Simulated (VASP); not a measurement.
# Li (Im-3m) in VASP: further runs, part 2 of 2

VASP 6.6.1. Earlier steps stand in the parts before.

## (3) Single point, PBE

This run uses another cell than the first one, of 20.27 Å³/atom.

INCAR

```
ALGO     = Normal         # electronic algorithm
EDIFF    = 1E-7           # SCF threshold, eV
ENCUT    = 520            # plane-wave cutoff, eV
GGA      = PE             # functional
ISIF     = 2              # what is computed and relaxed
ISMEAR   = -1             # smearing method
LASPH    = T              # aspherical terms in the spheres
LCHARG   = F              # write CHGCAR
LREAL    = F              # projectors in reciprocal space
LWAVE    = F              # write WAVECAR
NBANDS   = 8              # bands
NELM     = 80             # most SCF steps
PREC     = Accurate       # precision mode
SIGMA    = 0.03           # smearing width, eV
```

KPOINTS

```
k-points
0
Gamma
  14 14 14
```

POSCAR

```
Li
1.0
   -1.7177556387      1.7177556387      1.7177556387
    1.7177556387     -1.7177556387      1.7177556387
    1.7177556387      1.7177556387     -1.7177556387
Li
1
Direct
    0.0000000000      0.0000000000      0.0000000000
```

Potentials or basis: VASP PAW PBE potentials, release 64 (Li_sv).

On the command line:

```bash
> cat potpaw_PBE.64/Li_sv/POTCAR > POTCAR
> mpirun -np 1 vasp_std > vasp.out
```

OUTCAR:

```text
EDIFF = 1E-7
   ENCUT = 520
   GGA = PE
   ISIF = 2
   ISMEAR = -1
   LASPH = T
   LREAL = F
   NELM = 80
   PREC = Accurate

 ion  position               nearest neighbor table
   1  0.000  0.000  0.000-

  LATTYP: Found a body centered cubic cell.
 ALAT       =     3.4355112774

  Lattice vectors:

 A1 = (  -1.7177556387,   1.7177556387,   1.7177556387)
 A2 = (   1.7177556387,  -1.7177556387,   1.7177556387)
[... 442 lines left out ...]
      7      20.2543      0.00000
      8      20.4345      0.00000

 [... further k-points ...]

------------------------ aborting loop because EDIFF is reached ----------------------------------------

  FORCE on cell =-STRESS in cart. coord.  units (eV):
  Direction    XX          YY          ZZ          XY          YZ          ZX
  --------------------------------------------------------------------------------------
  -------------------------------------------------------------------------------------
  Total       -0.0081504     -0.0081504     -0.0081504      0.0000000      0.0000000     -0.0000000
  in kB       -0.6440894     -0.6440894     -0.6440894      0.0000000      0.0000000     -0.0000000
  external PRESSURE =      -0.6440894 kB  Pullay stress =       0.0000000 kB

 VOLUME and BASIS-vectors are now :
 -----------------------------------------------------------------------------
  energy-cutoff  :      520.00
  volume of cell :       20.27
      direct lattice vectors                 reciprocal lattice vectors
    -1.717755639  1.717755639  1.717755639     0.000000000  0.291077490  0.291077490
     1.717755639 -1.717755639  1.717755639     0.291077490  0.000000000  0.291077490
     1.717755639  1.717755639 -1.717755639     0.291077490  0.291077490  0.000000000

 POSITION                                       TOTAL-FORCE (eV/Angst)
 -----------------------------------------------------------------------------------
      0.00000      0.00000      0.00000         0.000000     -0.000000      0.000000
 -----------------------------------------------------------------------------------
    total drift:                               -0.000000      0.000000     -0.000000

  FREE ENERGIE OF THE ION-ELECTRON SYSTEM (eV)
  ---------------------------------------------------
  free  energy   TOTEN  =        -1.9037782809 eV

  energy  without entropy=       -1.9015254037  energy(sigma->0) =       -1.90265184
```

OSZICAR:

```text
N       E                     dE             d eps       ncg     rms          rms(c)
DAV:   1    -0.161527861350E+00   -0.16153E+00   -0.70974E+02  1688   0.263E+02
DAV:   2    -0.188753756752E+01   -0.17260E+01   -0.16654E+01  2464   0.336E+01
DAV:   3    -0.190507652295E+01   -0.17539E-01   -0.17534E-01  1840   0.296E+00
DAV:   4    -0.190536075147E+01   -0.28423E-03   -0.28422E-03  2504   0.287E-01
DAV:   5    -0.190536165025E+01   -0.89878E-06   -0.89885E-06  1904   0.115E-02    0.209E-01
DAV:   6    -0.190427644347E+01    0.10852E-02   -0.29800E-04  2576   0.648E-02    0.120E-01
DAV:   7    -0.190378394612E+01    0.49250E-03   -0.70621E-04  2504   0.103E-01    0.281E-02
DAV:   8    -0.190378233916E+01    0.16070E-05   -0.65906E-06  1840   0.189E-02    0.115E-03
DAV:   9    -0.190377944303E+01    0.28961E-05   -0.36802E-07  2448   0.544E-03    0.360E-04
DAV:  10    -0.190377828844E+01    0.11546E-05   -0.20601E-08  1112   0.103E-03    0.191E-04
DAV:  11    -0.190377828094E+01    0.74922E-08   -0.34624E-09   920   0.512E-04
   1 F= -.19037783E+01 E0= -.19026518E+01  d E =-.225288E-02
```

stdout:

```text
POSCAR found type information on POSCAR Li
 POSCAR found :  1 types and       1 ions
 scaLAPACK will be used
 LDA part: xc-table for (Slater+PW92), standard interpolation
 POSCAR, INCAR and KPOINTS ok, starting setup
 FFT: planning ... GRIDC
 FFT: planning ... GRID_SOFT
 FFT: planning ... GRID
 WAVECAR not read
 entering main loop
```

It took 21 s on 1 thread of Intel Xeon 8259CL, shared host; peak memory 0.13 GiB.

Results:

```
Free energy            : -1.9038 eV
Band gap on the k mesh : zero (an odd number of electrons rules out a gap without spin polarisation)
```

Levels at points of the mesh, in eV from the Fermi level:
```
           k point  band 1  band 2  band 3  band 4  band 5  band 6
(0.00, 0.00, 0.00)  -46.52   -3.55   14.61   14.61   14.61   19.38
(0.50, 0.00, 0.00)  -46.50    0.26    3.27   10.37   11.84   13.64
(0.50, 0.50, 0.50)  -46.49    5.53    5.53    5.53    7.78    7.78
```

Caveat: the cutoff is under 1.25 times the usual one of these potentials, so pressure, stress and relaxed cells hold a basis-set (Pulay) error.

## (4) Single point, PBE (19.87 Å³/atom)

This run uses another cell than the first one, of 19.87 Å³/atom.

INCAR

```
PREC = Accurate
ENCUT = 520
EDIFF = 1E-6
ISMEAR = -1
SIGMA = 0.03
LREAL = False
LASPH = True
NELM = 80
ALGO = Normal
ISIF = 2
LWAVE = False
LCHARG = True
GGA = PE
LELF = True
LVHAR = True
NBANDS = 8
```

KPOINTS

```
Automatic mesh
0
Gamma
  14 14 14
```

POSCAR

```
Li
1.0
   -1.7062267300      1.7062267300      1.7062267300
    1.7062267300     -1.7062267300      1.7062267300
    1.7062267300      1.7062267300     -1.7062267300
Li
1
Direct
    0.0000000000      0.0000000000      0.0000000000
```

On the command line:

```bash
> cat potpaw_PBE.64/Li_sv/POTCAR > POTCAR
> mpirun -np 1 vasp_std > vasp.out
```

Run time: 24 s. Hardware: 1 thread of Intel Xeon 8259CL, shared host; peak memory 0.13 GiB.

Results (log left out):

```yaml
Free_energy: -1.9033 eV
Band_gap_on_the_k_mesh: zero (an odd number of electrons rules out a gap without spin polarisation)
```

Levels at points of the mesh, in eV from the Fermi level:
```
           k point  band 1  band 2  band 3  band 4  band 5  band 6
(0.00, 0.00, 0.00)  -46.49   -3.58   14.82   14.82   14.82   19.64
(0.50, 0.00, 0.00)  -46.46    0.25    3.33   10.52   12.01   13.81
(0.50, 0.50, 0.50)  -46.45    5.60    5.60    5.60    7.87    7.87
```

Caveat: the cutoff is under 1.25 times the usual one of these potentials, so pressure, stress and relaxed cells hold a basis-set (Pulay) error.

## (5) The runs side by side

```tsv
cell	gap on the mesh (eV)
a = 2.935 Å, angles 109.5°, 1 atom	none
a = 2.975 Å, angles 109.5°, 1 atom	none
a = 2.955 Å, angles 109.5°, 1 atom	none
```

Alike in all rows: task single point; level PBE; potentials or basis VASP PAW PBE potentials, release 64 (Li_sv); no spin polarisation; k mesh 14 × 14 × 14; cutoff (eV) 520; smearing fermi-dirac 0.03 eV.

Caveats: the cutoff is under 1.25 times the usual one of these potentials, so pressure, stress and relaxed cells hold a basis-set (Pulay) error.

Total energies depend on the potentials used, so only differences within one code and one set of settings carry meaning.
